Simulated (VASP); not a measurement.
# TeWO in VASP: single point with HSE06

Aim: the single point of TeWO with HSE06.

Program: VASP 6.6.1. These are calculated values, not measurements. Logs are shortened: lines on timing, memory, paths and dates and some standing lists are left out, and cuts for length are marked.

## 1. The cell of the first run

The cell holds a slab with vacuum, 3 atoms: a = 3.173 Å, b = 3.173 Å, c = 30.645 Å, α = 90.00°, β = 90.00°, γ = 120.00°.

## 2. Single point, HSE06

Contents of POSCAR:

```
TeWO
1.0
    3.1729583639      0.0000000000      0.0000000000
   -1.5864791819      2.7478625483      0.0000000000
    0.0000000000      0.0000000000     30.6454919224
W O Te
1 1 1
Direct
    0.3333333333      0.6666666667      0.3033886538
    0.6666666667      0.3333333333      0.3381098199
    0.6666666667      0.3333333333      0.2395446523
```

Contents of INCAR.step1:

```
PREC = Accurate
ENCUT = 520
EDIFF = 1E-5
ISMEAR = 0
SIGMA = 0.01
LREAL = False
LASPH = True
NELM = 100
ALGO = Normal
ISIF = 2
LWAVE = True
LCHARG = False
LDIPOL = True
IDIPOL = 3
DIPOL = 0.5 0.5 0.294
GGA = PE
NBANDS = 20
```

Contents of INCAR.step2:

```
PREC = Accurate
ENCUT = 520
EDIFF = 1E-6
ISMEAR = 0
SIGMA = 0.01
LREAL = False
LASPH = True
NELM = 100
ALGO = Normal
ISIF = 2
LWAVE = False
LCHARG = False
LDIPOL = True
IDIPOL = 3
DIPOL = 0.5 0.5 0.294
GGA = PE
LHFCALC = True
HFSCREEN = 0.2079
PRECFOCK = Normal
ISTART = 1
NBANDS = 20
```

Contents of KPOINTS:

```
Automatic mesh
0
Gamma
  6 6 1
```

Potentials or basis: VASP PAW PBE potentials, release 64 (W_sv, O, Te).

Started as:

```
$ cat potpaw_PBE.64/W_sv/POTCAR potpaw_PBE.64/O/POTCAR potpaw_PBE.64/Te/POTCAR > POTCAR
$ cp INCAR.step1 INCAR
$ mpirun -np 1 vasp_std > vasp.out
$ cp INCAR.step2 INCAR
$ mpirun -np 1 vasp_std > vasp.out
```

OUTCAR:

```text
PREC = Accurate
   ENCUT = 520
   EDIFF = 1E-6
   ISMEAR = 0
   LREAL = False
   LASPH = True
   NELM = 100
   ISIF = 2
   GGA = PE
   LHFCALC = True
   HFSCREEN = 0.2079
   PRECFOCK = Normal
   ISTART = 1

 ion  position               nearest neighbor table
   1  0.333  0.667  0.303-   2 2.12   2 2.12   2 2.12   3 2.68   3 2.68   3 2.68
   2  0.667  0.333  0.338-   1 2.12   1 2.12   1 2.12
   3  0.667  0.333  0.240-   1 2.68   1 2.68   1 2.68

  LATTYP: Found a hexagonal cell.
 ALAT       =     3.1729583639
 C/A-ratio  =     9.6583340869

  Lattice vectors:

 A1 = (   3.1729583639,   0.0000000000,   0.0000000000)
 A2 = (  -1.5864791819,   2.7478625483,   0.0000000000)
 A3 = (   0.0000000000,   0.0000000000,  30.6454919224)

Analysis of symmetry for initial positions (statically):
=====================================================================
 Subroutine PRICEL returns:
 Original cell was already a primitive cell.

 Routine SETGRP: Setting up the symmetry group for a
 hexagonal supercell.

 Subroutine GETGRP returns: Found  6 space group operations
 (whereof  6 operations were pure point group operations)
 out of a pool of 24 trial point group operations.

The static configuration has the point symmetry C_3v.

Analysis of symmetry for dynamics (positions and initial velocities):
=====================================================================
 Subroutine PRICEL returns:
 Original cell was already a primitive cell.

 Routine SETGRP: Setting up the symmetry group for a
 hexagonal supercell.

 Subroutine GETGRP returns: Found  6 space group operations
 (whereof  6 operations were pure point group operations)
 out of a pool of 24 trial point group operations.

The dynamic configuration has the point symmetry C_3v.

 Subroutine INISYM returns: Found  6 space group operations
 (whereof  6 operations are pure point group operations),
 and found     1 'primitive' translations

----------------------------------------------------------------------------------------

                                     Primitive cell

  volume of cell :     267.1936

  direct lattice vectors                    reciprocal lattice vectors
     3.172958364  0.000000000  0.000000000     0.315163291  0.181959611  0.000000000
    -1.586479182  2.747862548  0.000000000     0.000000000  0.363919222  0.000000000
     0.000000000  0.000000000 30.645491922     0.000000000  0.000000000  0.032631227

  length of vectors
     3.172958364  3.172958364 30.645491922     0.363919222  0.363919222  0.032631227

  position of ions in fractional coordinates (direct lattice)
     0.333333333  0.666666667  0.303388654
     0.666666667  0.333333333  0.338109820
     0.666666667  0.333333333  0.239544652

  ion indices of the primitive-cell ions
   primitive index   ion index
                 1           1
                 2           2
                 3           3

----------------------------------------------------------------------------------------

 KPOINTS: Automatic mesh

Automatic generation of k-mesh.
 Grid dimensions read from file:
 generate k-points for:    6    6    1

 Generating k-lattice:

  Cartesian coordinates                     Fractional coordinates (reciprocal lattice)
     0.052527215  0.030326602  0.000000000     0.166666667  0.000000000  0.000000000
     0.000000000  0.060653204  0.000000000     0.000000000  0.166666667  0.000000000
     0.000000000  0.000000000  0.032631227     0.000000000  0.000000000  1.000000000

  Length of vectors
     0.060653204  0.060653204  0.032631227

  Shift w.r.t. Gamma in fractional coordinates (k-lattice)
     0.000000000  0.000000000  0.000000000

 Subroutine IBZKPT returns following result:
 ===========================================

 Found      7 irreducible k-points:

 Following reciprocal coordinates:
            Coordinates               Weight
  0.000000  0.000000  0.000000      1.000000
  0.166667 -0.000000  0.000000      6.000000
  0.333333 -0.000000  0.000000      6.000000
  0.500000  0.000000  0.000000      3.000000
  0.166667  0.166667  0.000000      6.000000
  0.333333  0.166667  0.000000     12.000000
  0.333333  0.333333  0.000000      2.000000
   k-points           NKPTS =      7   k-points in BZ     NKDIM =     36   number of bands    NBANDS=     20
   number of dos      NEDOS =    301   number of ions     NIONS =      3
   total plane-waves  NPLWV = 138240
   dimension x,y,z NGX =    24 NGY =   24 NGZ =  240
   dimension x,y,z NGXF=    48 NGYF=   48 NGZF=  480
   ions per type =               1   1   1
   NGX,Y,Z   is equivalent  to a cutoff of  12.57, 12.57, 13.02 a.u.
   NGXF,Y,Z  is equivalent  to a cutoff of  25.15, 25.15, 26.04 a.u.
 SYSTEM =  unknown system
   PREC   = accura    normal or accurate (medium, high low for compatibility)
   ISTART =      1    job   : 0-new  1-cont  2-samecut
   ICHARG =      0    charge: 1-file 2-atom 10-const
   ISPIN  =      1    spin polarized calculation?
   LNONCOLLINEAR =      F non collinear calculations
   LSORBIT =      F    spin-orbit coupling
   LASPH  =      T    aspherical Exc in radial PAW
   ENCUT  =  520.0 eV  38.22 Ry    6.18 a.u.   5.90  5.90 56.98*2*pi/ulx,y,z
   NELM   =    100;   NELMIN=  2; NELMDL=  0     # of ELM steps
   EDIFF  = 0.1E-05   stopping-criterion for ELM
   LREAL  =      F    real-space projection
   EDIFFG = 0.1E-04   stopping-criterion for IOM
   NSW    =      0    number of steps for IOM
   IBRION =     -1    ionic relax: 0-MD 1-quasi-New 2-CG
   NFREE  =      0    steps in history (QN), initial steepest desc. (CG)
   ISIF   =      2    stress and relaxation
   ISYM   =      3    0-nonsym 1-usesym 2-fastsym
   POTIM  = 0.5000    time-step for ionic-motion
   TEBEG  =    0.0;   TEEND  =   0.0 temperature during run
   PSTRESS=    0.0 pullay stress
   NELECT =      26.0000    total number of electrons
   NUPDOWN=      -1.0000    fix difference up-down
   EMIN   =  10.00;   EMAX   =-10.00  energy-range for DOS
   EFERMI =   0.00;   METHOD = LEGACY
   ISMEAR =     0;   SIGMA  =   0.01  broadening in eV -4-tet -1-fermi 0-gaus
   EFERMI_NEDOS =   21; number of points for ismear=-14 and -15
   IALGO  =     38    algorithm
   IMIX   =      1    mixing-type and parameters
     AMIX     =   0.40;   BMIX     =  1.00
     AMIX_MAG =   1.60;   BMIX_MAG =  1.00
  volume/ion in A,a.u.               =      89.06       601.04
  Fermi-wavevector in a.u.,A,eV,Ry     =   0.752992  1.422949  7.714471  0.566998
  Thomas-Fermi vector in A             =   1.850330
   LORBIT       =      0    0 simple, 1 ext, 2 COOP (PROOUT), +10 PAW based schemes
   GGA     = PE    functional components
   LHFCALC =     T    Hartree Fock is set to
   PRECFOCK=normal    Normal, Fast or Accurate (Low or Medium for compatibility)
   ENCUT4O =  -1.0   cutoff for four orbital integrals eV
   NKREDX  =     1    reduce k-point grid by
   NKREDY  =     1    reduce k-point grid by
   NKREDZ  =     1    reduce k-point grid by
   AEXX    =    0.2500 exact exchange contribution
   HFSCREEN=    0.2079 screening length (either q_TF or 0.3 A-1)
   HFSCREENC=   0.2079 screening length for correlation (either q_TF or 0.3 A-1)
   ENCUTFOCK=  -1.0 apply spherical cutoff to Coloumb kernel
   IVDW    =     0    specifies the selected vdW correction
   LEPSILON=     F    determine dielectric tensor
   LRPA    =     F    only Hartree local field effects (RPA)
 non-spin polarized calculation
 Gauss-broadening in eV      SIGMA  =   0.01
  energy-cutoff  :      520.00
  volume of cell :      267.19
 maximum number of plane-waves:      7228
 NGX is ok and might be reduce to    24
  NGX = 18; NGY = 18; NGZ =180

 number of electron      25.9999997 magnetization

 dipolmoment           0.000000      0.000000      0.119484 electrons x Angstroem

 Free energy of the ion-electron system (eV)
  ---------------------------------------------------
  ext. energy  EPLUGINS =         0.00000000
  ---------------------------------------------------
  free energy    TOTEN  =       -27.73399191 eV

  energy without entropy =      -27.73399191  energy(sigma->0) =      -27.73399191

 E-fermi :  -2.3351     XC(G=0):  -2.1668

 val. band max:       -2.4053187871   @ k =   0.0000   0.0000   0.0000
 cond. band min:      -1.1190107502   @ k =   0.5000   0.0000   0.0000
 fundamental gap:      1.2863080369
 Fermi energy:        -2.3351107207

 k-point     1 :       0.0000    0.0000    0.0000
  band No.  band energies     occupation
      1     -81.5574      2.00000
      2     -44.4086      2.00000
      3     -44.0413      2.00000
      4     -44.0413      2.00000
      5     -24.0241      2.00000
      6     -18.5705      2.00000
[... 12 lines left out ...]
     19       2.3402      0.00000
     20       2.3402      0.00000

 k-point     2 :       0.1667   -0.0000    0.0000
  band No.  band energies     occupation
      1     -81.5517      2.00000
      2     -44.3893      2.00000
      3     -44.1528      2.00000
      4     -44.0659      2.00000
      5     -23.8877      2.00000
      6     -18.0717      2.00000
[... 12 lines left out ...]
     19       2.0351      0.00000
     20       2.4816      0.00000

 k-point     3 :       0.3333   -0.0000    0.0000
  band No.  band energies     occupation
      1     -81.5405      2.00000
      2     -44.3742      2.00000
      3     -44.3455      2.00000
      4     -44.1146      2.00000
      5     -23.6615      2.00000
      6     -16.6277      2.00000
[... 12 lines left out ...]
     19       3.4158      0.00000
     20       4.0935      0.00000

 k-point     4 :       0.5000    0.0000    0.0000
  band No.  band energies     occupation
      1     -81.5348      2.00000
      2     -44.4771      2.00000
      3     -44.3283      2.00000
      4     -44.1387      2.00000
      5     -23.5709      2.00000
      6     -15.2889      2.00000
[... 12 lines left out ...]
     19       4.1324      0.00000
     20       5.1425      0.00000

 k-point     5 :       0.1667    0.1667    0.0000
  band No.  band energies     occupation
      1     -81.5433      2.00000
      2     -44.3606      2.00000
      3     -44.2949      2.00000
      4     -44.1237      2.00000
      5     -23.7101      2.00000
      6     -17.0866      2.00000
[... 12 lines left out ...]
     19       2.8969      0.00000
     20       3.6098      0.00000

 k-point     6 :       0.3333    0.1667    0.0000
  band No.  band energies     occupation
      1     -81.5348      2.00000
      2     -44.4219      2.00000
      3     -44.3287      2.00000
      4     -44.1959      2.00000
      5     -23.5626      2.00000
      6     -15.4465      2.00000
[... 12 lines left out ...]
     19       4.5180      0.00000
     20       5.1145      0.00000

 k-point     7 :       0.3333    0.3333    0.0000
  band No.  band energies     occupation
      1     -81.5320      2.00000
      2     -44.3637      2.00000
      3     -44.3205      2.00000
      4     -44.3192      2.00000
      5     -23.5124      2.00000
      6     -14.6351      2.00000
[... 12 lines left out ...]
     19       5.6531      0.00000
     20       7.0416      0.00000

------------------------ aborting loop because EDIFF is reached ----------------------------------------

 vacuum level on the upper side and lower side of the slab       (xc-potential included)         1.218        -1.363

  FORCE on cell =-STRESS in cart. coord.  units (eV):
  Direction    XX          YY          ZZ          XY          YZ          ZX
  --------------------------------------------------------------------------------------
  -------------------------------------------------------------------------------------
  Total       -0.9913475     -0.9913475     -0.8926626     -0.0000000      0.0000000      0.0000000
  in kB       -5.9444343     -5.9444343     -5.3526881     -0.0000000      0.0000000      0.0000000
  external PRESSURE =      -5.7471856 kB  Pullay stress =       0.0000000 kB

 VOLUME and BASIS-vectors are now :
 -----------------------------------------------------------------------------
  energy-cutoff  :      520.00
  volume of cell :      267.19
      direct lattice vectors                 reciprocal lattice vectors
     3.172958364  0.000000000  0.000000000     0.315163291  0.181959611  0.000000000
    -1.586479182  2.747862548  0.000000000     0.000000000  0.363919222  0.000000000
     0.000000000  0.000000000 30.645491922     0.000000000  0.000000000  0.032631227

 POSITION                                       TOTAL-FORCE (eV/Angst)
 -----------------------------------------------------------------------------------
     -0.00000      1.83191      9.29749        -0.000000      0.000000     -0.166568
      1.58648      0.91595     10.36154         0.000000      0.000000     -0.172479
      1.58648      0.91595      7.34096        -0.000000      0.000000      0.339047
 -----------------------------------------------------------------------------------
    total drift:                                0.000000     -0.000000      0.000571

  FREE ENERGIE OF THE ION-ELECTRON SYSTEM (eV)
  ---------------------------------------------------
  free  energy   TOTEN  =       -27.7339919071 eV

  energy  without entropy=      -27.7339919071  energy(sigma->0) =      -27.73399191

 vacuum level on the upper side and lower side of the slab         3.818         1.189
```

Run time: 86 min. Hardware: 1 thread of Intel Xeon 8259CL, shared host; peak memory 0.55 GiB.

Results:

* Free energy: -27.7340 eV
* Largest force: 0.339 eV/Å
* Band gap on the k mesh: 1.29 eV (least direct gap 2.45 eV)

Forces in eV/Å, atoms in the order of the input:
```
W    0.000  0.000 -0.167
O    0.000  0.000 -0.172
Te   0.000  0.000  0.339
```

Levels at points of the mesh, in eV from the valence-band top:
| k point | band 10 | band 11 | band 12 | band 13 | band 14 | band 15 | band 16 | band 17 |
| --- | --- | --- | --- | --- | --- | --- | --- | --- |
| (0.00, 0.00, 0.00) | -5.00 | -1.32 | -1.32 | 0.00 | 2.82 | 2.89 | 2.89 | 3.60 |
| (0.50, 0.00, 0.00) | -5.76 | -3.55 | -1.71 | -1.43 | 1.29 | 2.78 | 3.34 | 4.72 |

Caveat: the PAW data sets were made with another functional, which shifts forces and pressure a little; spin-orbit coupling is left out, which moves the levels of the heavy elements.
